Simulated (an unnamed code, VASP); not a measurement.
One calculation of Te2Mo, two programs

```
CELL_PARAMETERS angstrom
3.56136 0.00000 0.00000
-1.78068 3.08423 0.00000
0.00000 0.00000 31.53418
ATOMIC_POSITIONS crystal
Mo 0.33333 0.66667 0.28540
Te 0.66667 0.33333 0.34214
Te 0.66667 0.33333 0.22867
```

Alike in both runs: task single point; functional r2SCAN; k mesh 12 × 12 × 1; no spin polarisation.

```csv
,VASP,unnamed code
version,VASP 6.6.1,unnamed code
potentials or method,"VASP PAW PBE potentials, release 64 (Mo_sv, Te)","plane waves, PAW"
plane-wave cutoff (eV),520,500
occupations,"gaussian, width 0.01 eV",fixed
valence electrons in the cell,26,46
```

|  | VASP | unnamed code | unnamed code less VASP |
| --- | --- | --- | --- |
| gap on the k mesh at the Fermi level (eV) | 1.12 | 1.12 | -0.001 |
| rms of the force components (eV/Å) | 0.012 | 0.000 | -0.0122 |

VASP's potentials were made for PBE, not for r2SCAN. Atom by atom the forces differ by 0.012 eV/Å (rms over components). VASP's potentials hold 26 valence electrons a cell and the unnamed code's 46, so a difference there can come from the potentials and not from the codes. The unnamed code's warnings: xc potential rough in thin density.

Neither program's run includes spin-orbit coupling.

How long it took:

- unnamed code: 15 s of wall time on 4 threads of an Arm Neoverse V1, started by `dft run input.yaml --threads 4 --pin off --max-ram 7372MiB --backend cpu --events-out ev --progress --plain --runs-dir out`.

Each time is that of a single run on a shared host, so it is rough. A run may also have computed things that aren't shown. The unnamed code was a development build. These times show the scale of the cost.
